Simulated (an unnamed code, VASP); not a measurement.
## Tl3F2 in VASP and in the unnamed code

```
Tl F
1.0
     1.89937    1.09660    8.80456
    -1.89937    1.09660    8.80456
     0.00000   -2.19321    8.80456
Tl F
3 2
Direct
  0.00000 0.00000 0.00000
  0.20950 0.20950 0.20950
  0.79050 0.79050 0.79050
  0.40000 0.40000 0.40000
  0.60000 0.60000 0.60000
```

Alike in both runs: task relaxation of cell and atoms; functional PBE; k mesh 6 × 6 × 6; occupations gaussian, width 0.1 eV; no spin polarisation.

|  | VASP | unnamed code |
| --- | --- | --- |
| version | VASP 6.6.1 | unnamed code |
| potentials or method | VASP PAW PBE potentials, release 64 (Tl_d, F) | scalar-relativistic, plane waves, PAW |
| plane-wave cutoff (eV) | 600 | 420 |
| valence electrons in the cell | 53 | 53 |

VASP gave:

* gap on the k mesh at the Fermi level, each at its own relaxed structure (eV): none
* relaxed volume (Å³/atom): 23.66
* relaxed length of the cell vector where the two differ most in proportion (Å): 10.476

Which values does the unnamed code return?

gap on the k mesh at the Fermi level, each at its own relaxed structure (eV): none; relaxed volume (Å³/atom): 24.10; relaxed length of the cell vector where the two differ most in proportion (Å): 10.512.

A gap of «none» marks a metal or a gap that the smearing closes.

Neither program's run includes spin-orbit coupling.

How long it took:

|  | VASP | unnamed code |
| --- | --- | --- |
| wall time | not given | 47 s |
| run on | 1 core | 1 thread |
| processor | Intel Xeon 6975P-C (Granite Rapids) | Intel Xeon 6975P-C (Granite Rapids) |
| launch command | `mpirun -np 1 vasp_std > vasp.out` | `dft run input.yaml --threads 1 --pin off --max-ram 2560MiB --backend cpu --events-out ev --progress --plain --runs-dir out` |

Each run was timed once on a host shared with other jobs, which can slow it. The unnamed code's time covers its whole relaxation, of 10 steps. The unnamed code was a development build. These times show the scale of the cost.
